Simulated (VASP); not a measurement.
# La3Re (Pm-3m) in VASP: single point with r2SCAN

Aim: the single point of La3Re with r2SCAN.

Program: VASP 6.6.1. These are calculated values, not measurements. Logs are shortened: lines on timing, memory, paths and dates and some standing lists are left out, and cuts for length are marked.

## Step 1: The cell of the first run

The structure is cubic, space group Pm-3m (No. 221). The conventional cell has a = 4.799 Å, b = 4.799 Å, c = 4.799 Å, α = 90.00°, β = 90.00°, γ = 90.00°. La (site symmetry 4/mmm) has 8 La at 3.39 Å and 4 Re at 3.39 Å within 4.5 Å. Within 4.5 Å of Re (site symmetry m-3m) lie 12 La at 3.39 Å.

## Step 2: Single point, r2SCAN

POSCAR

```
La3Re
1.0
    4.7992060000      0.0000000000      0.0000000000
    0.0000000000      4.7992060000      0.0000000000
    0.0000000000      0.0000000000      4.7992060000
La Re
3 1
Direct
    0.0000000000      0.5000000000      0.5000000000
    0.5000000000      0.0000000000      0.5000000000
    0.5000000000      0.5000000000      0.0000000000
    0.0000000000      0.0000000000      0.0000000000
```

INCAR.step1

```
SYSTEM = La3Re
  ALGO = Normal
  EDIFF = 1E-5
  ENCUT = 660
  GGA = PE
  GGA_COMPAT = .False.
  ISMEAR = -1
  LASPH = .True.
  LCHARG = .False.
  LMAXMIX = 6
  LREAL = .False.
  LWAVE = .True.
  NBANDS = 28
  NELM = 200
  PREC = Accurate
  SIGMA = 0.0104
```

INCAR.step2

```
SYSTEM = La3Re
  ALGO = Normal
  EDIFF = 1E-6
  ENCUT = 660
  GGA_COMPAT = .False.
  ISIF = 2
  ISMEAR = -1
  ISTART = 1
  LASPH = .True.
  LCHARG = .False.
  LMAXMIX = 6
  LMIXTAU = .True.
  LREAL = .False.
  LWAVE = .False.
  METAGGA = R2SCAN
  NBANDS = 28
  NELM = 200
  PREC = Accurate
  SIGMA = 0.0104
```

KPOINTS

```
k-points
0
Gamma
  7 7 7
  0 0 0
```

Potentials or basis: VASP PAW PBE potentials, release 64 (La, Re).

The run is started by

```bash
$ cat potpaw_PBE.64/La/POTCAR potpaw_PBE.64/Re/POTCAR > POTCAR
$ cp INCAR.step1 INCAR
$ mpirun -np 1 vasp_std > vasp.out
$ cp INCAR.step2 INCAR
$ mpirun -np 1 vasp_std > vasp.out
```

OUTCAR:

```text
SYSTEM = La3Re
   EDIFF = 1E-6
   ENCUT = 660
   ISIF = 2
   ISMEAR = -1
   ISTART = 1
   LASPH = .True.
   LREAL = .False.
   METAGGA = R2SCAN
   NELM = 200
   PREC = Accurate

 ion  position               nearest neighbor table
   1  0.000  0.500  0.500-   2 3.39   3 3.39   4 3.39   3 3.39   4 3.39   2 3.39   4 3.39   4 3.39
                             2 3.39   3 3.39   3 3.39   2 3.39
   2  0.500  0.000  0.500-   1 3.39   3 3.39   4 3.39   3 3.39   4 3.39   1 3.39   3 3.39   3 3.39
                             1 3.39   4 3.39   4 3.39   1 3.39
   3  0.500  0.500  0.000-   1 3.39   2 3.39   4 3.39   1 3.39   2 3.39   2 3.39   4 3.39   2 3.39
                             1 3.39   4 3.39   1 3.39   4 3.39
   4  0.000  0.000  0.000-   1 3.39   2 3.39   3 3.39   1 3.39   2 3.39   1 3.39   3 3.39   1 3.39
                             2 3.39   3 3.39   2 3.39   3 3.39

  LATTYP: Found a simple cubic cell.
 ALAT       =     4.7992060000

  Lattice vectors:

 A1 = (   4.7992060000,   0.0000000000,   0.0000000000)
 A2 = (   0.0000000000,   4.7992060000,   0.0000000000)
 A3 = (   0.0000000000,   0.0000000000,   4.7992060000)

Analysis of symmetry for initial positions (statically):
=====================================================================
 Subroutine PRICEL returns:
 Original cell was already a primitive cell.

 Routine SETGRP: Setting up the symmetry group for a
 simple cubic supercell.

 Subroutine GETGRP returns: Found 48 space group operations
 (whereof 48 operations were pure point group operations)
 out of a pool of 48 trial point group operations.

The static configuration has the point symmetry O_h .

Analysis of symmetry for dynamics (positions and initial velocities):
=====================================================================
 Subroutine PRICEL returns:
 Original cell was already a primitive cell.

 Routine SETGRP: Setting up the symmetry group for a
 simple cubic supercell.

 Subroutine GETGRP returns: Found 48 space group operations
 (whereof 48 operations were pure point group operations)
 out of a pool of 48 trial point group operations.

The dynamic configuration has the point symmetry O_h .

 Subroutine INISYM returns: Found 48 space group operations
 (whereof 48 operations are pure point group operations),
 and found     1 'primitive' translations

----------------------------------------------------------------------------------------

[... 89 lines left out ...]
   ENCUT  =  660.0 eV  48.51 Ry    6.96 a.u.  10.05 10.05 10.05*2*pi/ulx,y,z
   NELM   =    200;   NELMIN=  2; NELMDL=  0     # of ELM steps
   EDIFF  = 0.1E-05   stopping-criterion for ELM
   LREAL  =      F    real-space projection
   EDIFFG = 0.1E-04   stopping-criterion for IOM
   NSW    =      0    number of steps for IOM
   IBRION =     -1    ionic relax: 0-MD 1-quasi-New 2-CG
   NFREE  =      0    steps in history (QN), initial steepest desc. (CG)
   ISIF   =      2    stress and relaxation
   ISYM   =      2    0-nonsym 1-usesym 2-fastsym
   POTIM  = 0.5000    time-step for ionic-motion
   TEBEG  =    0.0;   TEEND  =   0.0 temperature during run
   PSTRESS=    0.0 pullay stress
   NELECT =      40.0000    total number of electrons
   NUPDOWN=      -1.0000    fix difference up-down
   EMIN   =  10.00;   EMAX   =-10.00  energy-range for DOS
   EFERMI =   0.00;   METHOD = LEGACY
   ISMEAR =    -1;   SIGMA  =   0.01  broadening in eV -4-tet -1-fermi 0-gaus
   EFERMI_NEDOS =   21; number of points for ismear=-14 and -15
   IALGO  =     38    algorithm
   IMIX   =      4    mixing-type and parameters
     AMIX     =   0.40;   BMIX     =  1.00
     AMIX_MAG =   1.60;   BMIX_MAG =  1.00
  volume/ion in A,a.u.               =      27.63       186.49
  Fermi-wavevector in a.u.,A,eV,Ry     =   1.166609  2.204572 18.517220  1.360977
  Thomas-Fermi vector in A             =   2.303120
   LORBIT       =      0    0 simple, 1 ext, 2 COOP (PROOUT), +10 PAW based schemes
   METAGGA = R2SCAN    functional components
   LHFCALC =     F    Hartree Fock is set to
   AEXX    =    0.0000 exact exchange contribution
   IVDW    =     0    specifies the selected vdW correction
   LEPSILON=     F    determine dielectric tensor
   LRPA    =     F    only Hartree local field effects (RPA)
 non-spin polarized calculation
  energy-cutoff  :      660.00
  volume of cell :      110.54
 maximum number of plane-waves:      4337
   NGX = 21   NGY = 21   NGZ = 21

 number of electron      39.9999995 magnetization

 Free energy of the ion-electron system (eV)
  ---------------------------------------------------
  ext. energy  EPLUGINS =         0.00000000
  ---------------------------------------------------
  free energy    TOTEN  =      -139.84312655 eV

  energy without entropy =     -139.84125635  energy(sigma->0) =     -139.84219145

 E-fermi :   9.0722     XC(G=0): -11.4883

 val. band max:        9.0663140378   @ k =   0.4286   0.2857   0.2857
 cond. band min:       9.0980259377   @ k =   0.4286   0.1429   0.1429
 fundamental gap:      0.0317119000
 Fermi energy:         9.0722445088

 k-point     1 :       0.0000    0.0000    0.0000
  band No.  band energies     occupation
      1     -24.8565      2.00000
      2     -24.2372      2.00000
      3     -24.2372      2.00000
      4      -8.9805      2.00000
      5      -8.9805      2.00000
      6      -8.9805      2.00000
[... 609 lines left out ...]
     27      11.0407      0.00000
     28      11.0409      0.00000

------------------------ aborting loop because EDIFF is reached ----------------------------------------

  FORCE on cell =-STRESS in cart. coord.  units (eV):
  Direction    XX          YY          ZZ          XY          YZ          ZX
  --------------------------------------------------------------------------------------
  -------------------------------------------------------------------------------------
  Total       -0.8835429     -0.8835429     -0.8835429      0.0000000      0.0000000      0.0000000
  in kB      -12.8064879    -12.8064879    -12.8064879      0.0000000      0.0000000      0.0000000
  external PRESSURE =     -12.8064879 kB  Pullay stress =       0.0000000 kB

 VOLUME and BASIS-vectors are now :
 -----------------------------------------------------------------------------
  energy-cutoff  :      660.00
  volume of cell :      110.54
      direct lattice vectors                 reciprocal lattice vectors
     4.799206000  0.000000000  0.000000000     0.208367801  0.000000000  0.000000000
     0.000000000  4.799206000  0.000000000     0.000000000  0.208367801  0.000000000
     0.000000000  0.000000000  4.799206000     0.000000000  0.000000000  0.208367801

 POSITION                                       TOTAL-FORCE (eV/Angst)
 -----------------------------------------------------------------------------------
      0.00000      2.39960      2.39960         0.000000      0.000000      0.000000
      2.39960      0.00000      2.39960         0.000000      0.000000      0.000000
      2.39960      2.39960      0.00000         0.000000      0.000000      0.000000
      0.00000      0.00000      0.00000         0.000000      0.000000      0.000000
 -----------------------------------------------------------------------------------
    total drift:                                0.000000     -0.000000     -0.000000

  FREE ENERGIE OF THE ION-ELECTRON SYSTEM (eV)
  ---------------------------------------------------
  free  energy   TOTEN  =      -139.8431265467 eV

  energy  without entropy=     -139.8412563463  energy(sigma->0) =     -139.84219145
```

OSZICAR.step1:

```text
N       E                     dE             d eps       ncg     rms          rms(c)
DAV:   1     0.575096804768E+03    0.57510E+03   -0.15480E+04  1148   0.249E+03
DAV:   2     0.152181065472E+03   -0.42292E+03   -0.40145E+03  1992   0.533E+02
DAV:   3    -0.278513276914E+01   -0.15497E+03   -0.15212E+03  2132   0.274E+02
DAV:   4    -0.232657456030E+02   -0.20481E+02   -0.19831E+02  2072   0.112E+02
DAV:   5    -0.270115797441E+02   -0.37458E+01   -0.36364E+01  2224   0.515E+01    0.173E+01
DAV:   6    -0.351942017713E+02   -0.81826E+01   -0.20150E+02  2240   0.880E+01    0.158E+01
DAV:   7    -0.252728521606E+02    0.99213E+01   -0.46612E+01  2240   0.631E+01    0.586E+00
DAV:   8    -0.253817222020E+02   -0.10887E+00   -0.11527E+01  2240   0.214E+01    0.492E+00
DAV:   9    -0.252612242216E+02    0.12050E+00   -0.17243E+00  2240   0.117E+01    0.108E+00
DAV:  10    -0.252764674067E+02   -0.15243E-01   -0.14551E-01  2232   0.249E+00    0.744E-01
DAV:  11    -0.252718257236E+02    0.46417E-02   -0.28545E-02  2168   0.116E+00    0.226E-01
DAV:  12    -0.252718789968E+02   -0.53273E-04   -0.39049E-03  2212   0.422E-01    0.139E-01
DAV:  13    -0.252718540200E+02    0.24977E-04   -0.94466E-04  2180   0.250E-01    0.269E-02
DAV:  14    -0.252718600206E+02   -0.60007E-05   -0.10428E-04  1836   0.871E-02    0.137E-02
DAV:  15    -0.252718617244E+02   -0.17038E-05   -0.15437E-05  1212   0.426E-02
   1 F= -.25271862E+02 E0= -.25270675E+02  d E =-.237248E-02
```

Run time: 7.5 min. Hardware: 1 thread of Intel Xeon 8481C, shared host; peak memory 0.33 GiB.

What came out:

| Quantity | Value |
| --- | --- |
| Free energy | -139.8431 eV |
| Pressure | -1.3 GPa |
| Band gap on the k mesh | zero (bands 20 and 21 overlap by 1.24 eV) |

Caveat: the PAW data sets were made with another functional, which shifts forces and pressure a little; spin-orbit coupling is left out, which moves the levels of the heavy elements.

The gap in the log of VASP goes by the Fermi energy; the results here count the filled bands.